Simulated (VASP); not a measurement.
# As3Ru in VASP: further runs

The runs below take As3Ru through single point, with PBE.

Everything below comes from runs of VASP 6.6.1. Logs are shortened: lines on timing, memory, paths and dates and some standing lists are left out, and cuts for length are marked.

## 1. The cell of the first run

It takes space group Pm-3m (No. 221, cubic). Conventional cell: a = 4.091 Å, b = 4.091 Å, c = 4.091 Å, α = 90.00°, β = 90.00°, γ = 90.00°. Within 3.8 Å of As (site symmetry 4/mmm) lie 8 As at 2.89 Å and 4 Ru at 2.89 Å. Within 3.8 Å of Ru (site symmetry m-3m) lie 12 As at 2.89 Å.

The cell was generated, and may not be a known phase.

## 2. Single point, PBE

File INCAR:

```
PREC = Accurate ; ENCUT = 500
EDIFF = 1E-6 ; ISMEAR = 0
SIGMA = 0.1 ; LREAL = False
LASPH = True ; NELM = 120
ALGO = Normal ; ISIF = 2
LWAVE = False ; LCHARG = False
GGA = PE ; NBANDS = 22
GGA_COMPAT = False
```

File KPOINTS:

```
Automatic mesh
0
Gamma
  12 12 12
```

File POSCAR:

```
As3Ru
1.0
    4.0909189886      0.0000000000      0.0000000000
    0.0000000000      4.0909189886      0.0000000000
    0.0000000000      0.0000000000      4.0909189886
As Ru
3 1
Direct
    0.0000000000      0.5000000000      0.5000000000
    0.5000000000      0.0000000000      0.5000000000
    0.5000000000      0.5000000000      0.0000000000
    0.0000000000      0.0000000000      0.0000000000
```

Potentials or basis: VASP PAW PBE potentials, release 64 (As, Ru_pv).

Started as:

```bash
$ cat potpaw_PBE.64/As/POTCAR potpaw_PBE.64/Ru_pv/POTCAR > POTCAR
$ mpirun -np 1 vasp_std > vasp.out
```

OUTCAR:

```text
PREC = Accurate
   ENCUT = 500
   EDIFF = 1E-6
   ISMEAR = 0
   LREAL = False
   LASPH = True
   NELM = 120
   ISIF = 2
   GGA = PE

 ion  position               nearest neighbor table
   1  0.000  0.500  0.500-   2 2.89   3 2.89   4 2.89   3 2.89   4 2.89   2 2.89   4 2.89   4 2.89
                             2 2.89   3 2.89   3 2.89   2 2.89
   2  0.500  0.000  0.500-   1 2.89   3 2.89   4 2.89   3 2.89   4 2.89   1 2.89   3 2.89   3 2.89
                             1 2.89   4 2.89   4 2.89   1 2.89
   3  0.500  0.500  0.000-   1 2.89   2 2.89   4 2.89   1 2.89   2 2.89   2 2.89   4 2.89   2 2.89
                             1 2.89   4 2.89   1 2.89   4 2.89
   4  0.000  0.000  0.000-   1 2.89   2 2.89   3 2.89   1 2.89   2 2.89   1 2.89   3 2.89   1 2.89
                             2 2.89   3 2.89   2 2.89   3 2.89

  LATTYP: Found a simple cubic cell.
 ALAT       =     4.0909189886

  Lattice vectors:

 A1 = (   4.0909189886,   0.0000000000,   0.0000000000)
 A2 = (   0.0000000000,   4.0909189886,   0.0000000000)
 A3 = (   0.0000000000,   0.0000000000,   4.0909189886)

Analysis of symmetry for initial positions (statically):
=====================================================================
 Subroutine PRICEL returns:
 Original cell was already a primitive cell.

 Routine SETGRP: Setting up the symmetry group for a
 simple cubic supercell.

 Subroutine GETGRP returns: Found 48 space group operations
 (whereof 48 operations were pure point group operations)
 out of a pool of 48 trial point group operations.

The static configuration has the point symmetry O_h .

Analysis of symmetry for dynamics (positions and initial velocities):
=====================================================================
 Subroutine PRICEL returns:
 Original cell was already a primitive cell.

 Routine SETGRP: Setting up the symmetry group for a
 simple cubic supercell.

 Subroutine GETGRP returns: Found 48 space group operations
 (whereof 48 operations were pure point group operations)
 out of a pool of 48 trial point group operations.

The dynamic configuration has the point symmetry O_h .

 Subroutine INISYM returns: Found 48 space group operations
 (whereof 48 operations are pure point group operations),
 and found     1 'primitive' translations

----------------------------------------------------------------------------------------

                                     Primitive cell

  volume of cell :      68.4641

  direct lattice vectors                    reciprocal lattice vectors
     4.090918989  0.000000000  0.000000000     0.244443853  0.000000000  0.000000000
     0.000000000  4.090918989  0.000000000     0.000000000  0.244443853  0.000000000
     0.000000000  0.000000000  4.090918989     0.000000000  0.000000000  0.244443853

  length of vectors
     4.090918989  4.090918989  4.090918989     0.244443853  0.244443853  0.244443853

  position of ions in fractional coordinates (direct lattice)
     0.000000000  0.500000000  0.500000000
     0.500000000  0.000000000  0.500000000
     0.500000000  0.500000000  0.000000000
     0.000000000  0.000000000  0.000000000

  ion indices of the primitive-cell ions
   primitive index   ion index
                 1           1
                 2           2
                 3           3
                 4           4

----------------------------------------------------------------------------------------

 KPOINTS: Automatic mesh

Automatic generation of k-mesh.
 Grid dimensions read from file:
 generate k-points for:   12   12   12

 Generating k-lattice:

  Cartesian coordinates                     Fractional coordinates (reciprocal lattice)
     0.020370321  0.000000000  0.000000000     0.083333333  0.000000000  0.000000000
     0.000000000  0.020370321  0.000000000     0.000000000  0.083333333  0.000000000
     0.000000000  0.000000000  0.020370321     0.000000000  0.000000000  0.083333333

  Length of vectors
     0.020370321  0.020370321  0.020370321

  Shift w.r.t. Gamma in fractional coordinates (k-lattice)
     0.000000000  0.000000000  0.000000000

 Subroutine IBZKPT returns following result:
 ===========================================

 Found     84 irreducible k-points:

 Following reciprocal coordinates:
            Coordinates               Weight
  0.000000  0.000000  0.000000      1.000000
  0.083333  0.000000  0.000000      6.000000
  0.166667  0.000000  0.000000      6.000000
  0.250000  0.000000  0.000000      6.000000
  0.333333  0.000000  0.000000      6.000000
  0.416667  0.000000  0.000000      6.000000
[... 16 lines left out ...]
  0.333333  0.333333  0.000000     12.000000
  0.416667  0.333333  0.000000     24.000000
 [... further k-points ...]
   k-points           NKPTS =     84   k-points in BZ     NKDIM =     84   number of bands    NBANDS=     22
   number of dos      NEDOS =    301   number of ions     NIONS =      4
   total plane-waves  NPLWV =  27000
   dimension x,y,z NGX =    30 NGY =   30 NGZ =   30
   dimension x,y,z NGXF=    60 NGYF=   60 NGZF=   60
   ions per type =               3   1
   NGX,Y,Z   is equivalent  to a cutoff of  12.19, 12.19, 12.19 a.u.
   NGXF,Y,Z  is equivalent  to a cutoff of  24.38, 24.38, 24.38 a.u.
 SYSTEM =  unknown system
   PREC   = accura    normal or accurate (medium, high low for compatibility)
   ISTART =      0    job   : 0-new  1-cont  2-samecut
   ICHARG =      2    charge: 1-file 2-atom 10-const
   ISPIN  =      1    spin polarized calculation?
   LNONCOLLINEAR =      F non collinear calculations
   LSORBIT =      F    spin-orbit coupling
   LASPH  =      T    aspherical Exc in radial PAW
   ENCUT  =  500.0 eV  36.75 Ry    6.06 a.u.   7.46  7.46  7.46*2*pi/ulx,y,z
   NELM   =    120;   NELMIN=  2; NELMDL= -5     # of ELM steps
   EDIFF  = 0.1E-05   stopping-criterion for ELM
   LREAL  =      F    real-space projection
   EDIFFG = 0.1E-04   stopping-criterion for IOM
   NSW    =      0    number of steps for IOM
   IBRION =     -1    ionic relax: 0-MD 1-quasi-New 2-CG
   NFREE  =      0    steps in history (QN), initial steepest desc. (CG)
   ISIF   =      2    stress and relaxation
   ISYM   =      2    0-nonsym 1-usesym 2-fastsym
   POTIM  = 0.5000    time-step for ionic-motion
   TEBEG  =    0.0;   TEEND  =   0.0 temperature during run
   PSTRESS=    0.0 pullay stress
   NELECT =      29.0000    total number of electrons
   NUPDOWN=      -1.0000    fix difference up-down
   EMIN   =  10.00;   EMAX   =-10.00  energy-range for DOS
   EFERMI =   0.00;   METHOD = LEGACY
   ISMEAR =     0;   SIGMA  =   0.10  broadening in eV -4-tet -1-fermi 0-gaus
   EFERMI_NEDOS =   21; number of points for ismear=-14 and -15
   IALGO  =     38    algorithm
   IMIX   =      4    mixing-type and parameters
     AMIX     =   0.40;   BMIX     =  1.00
     AMIX_MAG =   1.60;   BMIX_MAG =  1.00
  volume/ion in A,a.u.               =      17.12       115.50
  Fermi-wavevector in a.u.,A,eV,Ry     =   1.229476  2.323372 20.566710  1.511611
  Thomas-Fermi vector in A             =   2.364361
   LORBIT       =      0    0 simple, 1 ext, 2 COOP (PROOUT), +10 PAW based schemes
   GGA     = PE    functional components
   LHFCALC =     F    Hartree Fock is set to
   AEXX    =    0.0000 exact exchange contribution
   IVDW    =     0    specifies the selected vdW correction
   LEPSILON=     F    determine dielectric tensor
   LRPA    =     F    only Hartree local field effects (RPA)
 non-spin polarized calculation
 Gauss-broadening in eV      SIGMA  =   0.10
  energy-cutoff  :      500.00
  volume of cell :       68.46
 maximum number of plane-waves:      1765
 NGX is ok and might be reduce to    30
   NGX = 15   NGY = 15   NGZ = 15

 number of electron      29.0000010 magnetization

 Free energy of the ion-electron system (eV)
  ---------------------------------------------------
  ext. energy  EPLUGINS =         0.00000000
  ---------------------------------------------------
  free energy    TOTEN  =       -21.24947445 eV

  energy without entropy =      -21.23509067  energy(sigma->0) =      -21.24228256

 E-fermi :   8.1168     XC(G=0): -11.5884

 val. band max:        8.0900998821   @ k =   0.4167   0.4167   0.2500
 cond. band min:       8.1262378434   @ k =   0.3333   0.1667   0.0833
 fundamental gap:      0.0361379614
 Fermi energy:         8.1168235098

 k-point     1 :       0.0000    0.0000    0.0000
  band No.  band energies     occupation
      1     -33.8464      2.00000
      2     -33.8464      2.00000
      3     -33.8464      2.00000
      4      -6.9592      2.00000
      5      -0.7607      2.00000
      6      -0.7607      2.00000
[... 14 lines left out ...]
     21      11.7835      0.00000
     22      16.3467      0.00000

 k-point     2 :       0.0833    0.0000    0.0000
  band No.  band energies     occupation
      1     -33.8467      2.00000
      2     -33.8463      2.00000
      3     -33.8463      2.00000
      4      -6.9026      2.00000
      5      -1.0182      2.00000
      6      -0.7273      2.00000
[... 14 lines left out ...]
     21      11.5730      0.00000
     22      16.3073      0.00000

 k-point     3 :       0.1667    0.0000    0.0000
  band No.  band energies     occupation
      1     -33.8477      2.00000
      2     -33.8462      2.00000
      3     -33.8462      2.00000
      4      -6.7345      2.00000
      5      -1.6401      2.00000
      6      -0.6320      2.00000
[... 14 lines left out ...]
     21      11.2069      0.00000
     22      16.1998      0.00000
[... 476 lines left out ...]
 k-point    23 :       0.3333    0.3333    0.0000
  band No.  band energies     occupation
      1     -33.8501      2.00000
      2     -33.8501      2.00000
      3     -33.8453      2.00000
      4      -5.2794      2.00000
      5      -2.9263      2.00000
      6      -2.2303      2.00000
[... 14 lines left out ...]
     21      14.0406      0.00000
     22      15.2762      0.00000

 k-point    24 :       0.4167    0.3333    0.0000
  band No.  band energies     occupation
      1     -33.8511      2.00000
      2     -33.8500      2.00000
      3     -33.8452      2.00000
      4      -4.8911      2.00000
      5      -3.3096      2.00000
      6      -2.3160      2.00000
[... 14 lines left out ...]
     21      14.5879      0.00000
     22      14.6190      0.00000

 [... further k-points ...]

------------------------ aborting loop because EDIFF is reached ----------------------------------------

  FORCE on cell =-STRESS in cart. coord.  units (eV):
  Direction    XX          YY          ZZ          XY          YZ          ZX
  --------------------------------------------------------------------------------------
  -------------------------------------------------------------------------------------
  Total        0.0546000      0.0546000      0.0546000      0.0000000     -0.0000000     -0.0000000
  in kB        1.2777342      1.2777342      1.2777342      0.0000000     -0.0000000     -0.0000000
  external PRESSURE =       1.2777342 kB  Pullay stress =       0.0000000 kB

 VOLUME and BASIS-vectors are now :
 -----------------------------------------------------------------------------
  energy-cutoff  :      500.00
  volume of cell :       68.46
      direct lattice vectors                 reciprocal lattice vectors
     4.090918989  0.000000000  0.000000000     0.244443853  0.000000000  0.000000000
     0.000000000  4.090918989  0.000000000     0.000000000  0.244443853  0.000000000
     0.000000000  0.000000000  4.090918989     0.000000000  0.000000000  0.244443853

 POSITION                                       TOTAL-FORCE (eV/Angst)
 -----------------------------------------------------------------------------------
      0.00000      2.04546      2.04546         0.000000      0.000000      0.000000
      2.04546      0.00000      2.04546         0.000000      0.000000      0.000000
      2.04546      2.04546      0.00000         0.000000      0.000000      0.000000
      0.00000      0.00000      0.00000         0.000000      0.000000      0.000000
 -----------------------------------------------------------------------------------
    total drift:                                0.000000      0.000000     -0.000000

  FREE ENERGIE OF THE ION-ELECTRON SYSTEM (eV)
  ---------------------------------------------------
  free  energy   TOTEN  =       -21.2494744477 eV

  energy  without entropy=      -21.2350906733  energy(sigma->0) =      -21.24228256
```

Run time: 56 s. Hardware: 1 thread of Intel Xeon 8481C, shared host; peak memory 0.25 GiB.

What came out:

| Property | Result |
| --- | --- |
| Free energy | -21.2495 eV |
| Pressure | 0.1 GPa |
| Band gap on the k mesh | zero (an odd number of electrons rules out a gap without spin polarisation) |

Caveat: an odd number of electrons without spin polarisation forces a metal; a magnetic or distorted state may lie lower.

## 3. Single point, PBE

This run uses another cell than the first one, of 16.99 Å³/atom.

File INCAR:

```
SYSTEM = As3Ru
  PREC = Accurate
  ENCUT = 500
  EDIFF = 1E-6
  ISMEAR = 0
  SIGMA = 0.1
  LREAL = .FALSE.
  LASPH = .TRUE.
  NELM = 120
  ALGO = Normal
  ISIF = 2
  LWAVE = .FALSE.
  LCHARG = .FALSE.
  GGA = PE
  NBANDS = 22
  GGA_COMPAT = .FALSE.
```

File KPOINTS:

```
regular mesh
0
G
  4 4 4
  0 0 0
```

File POSCAR:

```
As3Ru
1.0
    4.0864619061      0.0000000000      0.0000000000
    0.0000000000      4.0864619061      0.0000000000
    0.0000000000      0.0000000000      4.0698881876
As Ru
3 1
Direct
    0.0000000000      0.5000000000      0.5000000000
    0.5000000000      0.0000000000      0.5000000000
    0.5000000000      0.5000000000      0.0000000000
    0.0000000000      0.0000000000      0.0000000000
```

Potentials or basis: VASP PAW PBE potentials, release 64 (As, Ru_pv).

Started as:

```bash
$ cat potpaw_PBE.64/As/POTCAR potpaw_PBE.64/Ru_pv/POTCAR > POTCAR
$ mpirun -np 1 vasp_std > vasp.out
```

OUTCAR:

```text
SYSTEM = As3Ru
   PREC = Accurate
   ENCUT = 500
   EDIFF = 1E-6
   ISMEAR = 0
   LREAL = .FALSE.
   LASPH = .TRUE.
   NELM = 120
   ISIF = 2
   GGA = PE

 ion  position               nearest neighbor table
   1  0.000  0.500  0.500-   3 2.88   4 2.88   3 2.88   4 2.88   4 2.88   4 2.88   3 2.88   3 2.88
                             2 2.89   2 2.89   2 2.89   2 2.89
   2  0.500  0.000  0.500-   3 2.88   4 2.88   3 2.88   4 2.88   3 2.88   3 2.88   4 2.88   4 2.88
                             1 2.89   1 2.89   1 2.89   1 2.89
   3  0.500  0.500  0.000-   1 2.88   2 2.88   1 2.88   2 2.88   2 2.88   2 2.88   1 2.88   1 2.88
                             4 2.89   4 2.89   4 2.89   4 2.89
   4  0.000  0.000  0.000-   1 2.88   2 2.88   1 2.88   2 2.88   1 2.88   1 2.88   2 2.88   2 2.88
                             3 2.89   3 2.89   3 2.89   3 2.89

  LATTYP: Found a simple tetragonal cell.
 ALAT       =     4.0864619061
 C/A-ratio  =     0.9959442376

  Lattice vectors:

 A1 = (   4.0864619061,   0.0000000000,   0.0000000000)
 A2 = (   0.0000000000,   4.0864619061,   0.0000000000)
 A3 = (   0.0000000000,   0.0000000000,   4.0698881876)

Analysis of symmetry for initial positions (statically):
=====================================================================
 Subroutine PRICEL returns:
 Original cell was already a primitive cell.
[... 172 lines left out ...]
 fundamental gap:      0.0114462301
 Fermi energy:         7.9397524152

 k-point     1 :       0.0000    0.0000    0.0000
  band No.  band energies     occupation
      1     -33.8257      2.00000
      2     -33.8225      2.00000
      3     -33.8225      2.00000
      4      -6.9200      2.00000
      5      -0.6906      2.00000
      6      -0.6428      2.00000
[... 439 lines left out ...]
     21      13.0705      0.00000
     22      19.3673      0.00000

------------------------ aborting loop because EDIFF is reached ----------------------------------------

  FORCE on cell =-STRESS in cart. coord.  units (eV):
  Direction    XX          YY          ZZ          XY          YZ          ZX
  --------------------------------------------------------------------------------------
  -------------------------------------------------------------------------------------
  Total        0.0948422      0.0948422      0.1569002      0.0000000      0.0000000     -0.0000000
  in kB        2.2358086      2.2358086      3.6987653      0.0000000      0.0000000     -0.0000000
  external PRESSURE =       2.7234608 kB  Pullay stress =       0.0000000 kB

 VOLUME and BASIS-vectors are now :
 -----------------------------------------------------------------------------
  energy-cutoff  :      500.00
  volume of cell :       67.96
      direct lattice vectors                 reciprocal lattice vectors
     4.086461906  0.000000000  0.000000000     0.244710467  0.000000000  0.000000000
     0.000000000  4.086461906  0.000000000     0.000000000  0.244710467  0.000000000
     0.000000000  0.000000000  4.069888188     0.000000000  0.000000000  0.245706996

 POSITION                                       TOTAL-FORCE (eV/Angst)
 -----------------------------------------------------------------------------------
      0.00000      2.04323      2.03494         0.000000      0.000000      0.000000
      2.04323      0.00000      2.03494         0.000000      0.000000      0.000000
      2.04323      2.04323      0.00000         0.000000      0.000000      0.000000
      0.00000      0.00000      0.00000         0.000000      0.000000      0.000000
 -----------------------------------------------------------------------------------
    total drift:                                0.000000      0.000000      0.000000

  FREE ENERGIE OF THE ION-ELECTRON SYSTEM (eV)
  ---------------------------------------------------
  free  energy   TOTEN  =       -21.4925136888 eV

  energy  without entropy=      -21.4818128617  energy(sigma->0) =      -21.48716328
```

OSZICAR:

```text
N       E                     dE             d eps       ncg     rms          rms(c)
DAV:   1     0.164649846657E+03    0.16465E+03   -0.14260E+04   872   0.115E+03
DAV:   2    -0.136513414205E+02   -0.17830E+03   -0.17068E+03   912   0.275E+02
DAV:   3    -0.215491032772E+02   -0.78978E+01   -0.76167E+01   936   0.520E+01
DAV:   4    -0.216588929341E+02   -0.10979E+00   -0.10966E+00   920   0.604E+00
DAV:   5    -0.216608006863E+02   -0.19078E-02   -0.19076E-02  1006   0.767E-01    0.787E+00
DAV:   6    -0.216136393775E+02    0.47161E-01   -0.11004E+00   882   0.678E+00    0.434E+00
DAV:   7    -0.215302708409E+02    0.83369E-01   -0.80525E-01   882   0.520E+00    0.346E+00
DAV:   8    -0.214933054135E+02    0.36965E-01   -0.18096E-01   930   0.282E+00    0.419E-01
DAV:   9    -0.214927442486E+02    0.56116E-03   -0.69418E-03   888   0.436E-01    0.131E-01
DAV:  10    -0.214925170282E+02    0.22722E-03   -0.10975E-03   942   0.225E-01    0.232E-02
DAV:  11    -0.214925143843E+02    0.26439E-05   -0.32295E-05  1040   0.326E-02    0.731E-03
DAV:  12    -0.214925136888E+02    0.69556E-06   -0.15299E-06   684   0.793E-03
   1 F= -.21492514E+02 E0= -.21487163E+02  d E =-.107008E-01
```

Run time: 17 s. Hardware: 1 thread of Intel Xeon 8481C, shared host; peak memory 0.18 GiB.

Results:

| Item | Value |
| --- | --- |
| Free energy | -21.4925 eV |
| Pressure | 0.3 GPa |
| Band gap on the k mesh | zero (an odd number of electrons rules out a gap without spin polarisation) |

Caveat: the k points lie up to 0.39 Å⁻¹ apart, too coarse for converged energies and pressures of a metal; an odd number of electrons without spin polarisation forces a metal; a magnetic or distorted state may lie lower.

The gap in the log of VASP goes by the Fermi energy; the results here count the filled bands.